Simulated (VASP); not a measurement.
Wanted: the native input for a VASP 6.6.1 run.

* Task: single point
* Functional: PBE
* Potentials or basis: VASP PAW PBE potentials, release 64 (Mn_pv, I)
* Cutoff: 520 eV
* k mesh: 8 × 8 × 8
* Occupations: methfessel-paxton, width 0.0427 eV
* Spin: no spin polarisation
* Dipole correction: no
* Further INCAR settings: ALGO = Normal; EDIFF = 1e-06; NBANDS = 24

The structure of Mn2I lies in POSCAR:

```
Mn2I
1.0
    0.0000000000      3.1431630000      0.0000000000
    3.1431630000      0.0000000000      0.0000000000
    1.5715820000      1.5715820000     -7.3614740000
Mn I
2 1
Direct
    0.3240000000      0.3240000000      0.3520000000
    0.6760000000      0.6760000000      0.6480000000
    0.0000000000      0.0000000000      0.0000000000
```

These files were run (other wordings do the same):

INCAR

```
  PREC = Accurate
  ENCUT = 520
  EDIFF = 1E-6
  ISMEAR = 1
  SIGMA = 0.0427
  LREAL = False
  LASPH = True
  NELM = 60
  ALGO = Normal
  ISIF = 2
  LWAVE = False
  LCHARG = False
  GGA = PE
  NBANDS = 24
```

KPOINTS

```
regular mesh
0
Gamma
  8 8 8
```

Potentials or basis: VASP PAW PBE potentials, release 64 (Mn_pv, I).

Command:

```console
$ cat potpaw_PBE.64/Mn_pv/POTCAR potpaw_PBE.64/I/POTCAR > POTCAR
$ mpirun -np 1 vasp_std > vasp.out
```

Results of the run:

The pressure is -15.7 GPa. The largest force is 2.038 eV/Å and the band gap on the k mesh is zero (an odd number of electrons rules out a gap without spin polarisation).

Caveat: the stress differs along the axes, from -24 to -11 GPa; spin-orbit coupling is left out, which moves the levels of the heavy elements; the run has no spin polarisation; forces of over 1 eV/Å act on the atoms, so gaps and moduli don't describe the material at rest.

Run time: 91 s on 1 thread of AMD EPYC 7R13 Processor (Zen 3), with other jobs on the host, peak memory 0.2 GiB.
